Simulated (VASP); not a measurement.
Wanted: the native input for a VASP 6.6.1 run.

| Quantity | Value |
| --- | --- |
| Task | electric field gradients |
| Functional | LDA |
| Potentials or basis | VASP PAW LDA potentials, release 64 (Cs_sv, Cl) |
| Cutoff | 400 eV |
| k mesh | 6 × 6 × 6 |
| Occupations | fermi-dirac, width 0.02 eV |
| Spin | no spin polarisation |
| Dipole correction | no |
| Further INCAR settings | ALGO = Normal; EDIFF = 1e-08; NBANDS = 15 |

The structure of CsCl lies in POSCAR:

```
CsCl
1.0
    0.0702000000      3.5451000000      3.5451000000
    3.5451000000      0.0702000000      3.5451000000
    3.5451000000      3.5451000000      0.0702000000
Cs Cl
1 1
Direct
    0.0000000000      0.0000000000      0.0000000000
    0.5000000000      0.5000000000      0.5000000000
```

This cell differs from its parent crystal: equal xy, yz and zx shear strains of +2 %.

The input as run:

INCAR

```
PREC = Accurate
ENCUT = 400
EDIFF = 1E-8
ISMEAR = -1
SIGMA = 0.02
LREAL = F
LASPH = T
NELM = 120
ALGO = Normal
ISIF = 2
LWAVE = F
LCHARG = F
LEFG = T
NBANDS = 15
GGA_COMPAT = F
```

KPOINTS

```
regular mesh
0
Gamma
  6 6 6
```

Potentials or basis: VASP PAW LDA potentials, release 64 (Cs_sv, Cl).

Command:

```console
$ cat potpaw_LDA.64/Cs_sv/POTCAR potpaw_LDA.64/Cl/POTCAR > POTCAR
$ mpirun -np 1 vasp_std > vasp.out
```

It gave:

```
Pressure                                : -1.7 GPa
Band gap on the k mesh                  : 4.47 eV (least direct gap 4.48 eV)
Largest electric field gradient by atom : Cs -9.4; Cl +1.9 V/Å²
```

Caveat: the cell differs from its parent crystal (equal xy, yz and zx shear strains of +2 %); without QUAD_EFG the Cq values of the log hold for a quadrupole moment of 1 mb, not for the nuclei; spin-orbit coupling is left out, which moves the levels of the heavy elements.

Run time: 53 s on 1 thread of Intel Xeon 8259CL (shared host), peak memory 0.18 GiB.
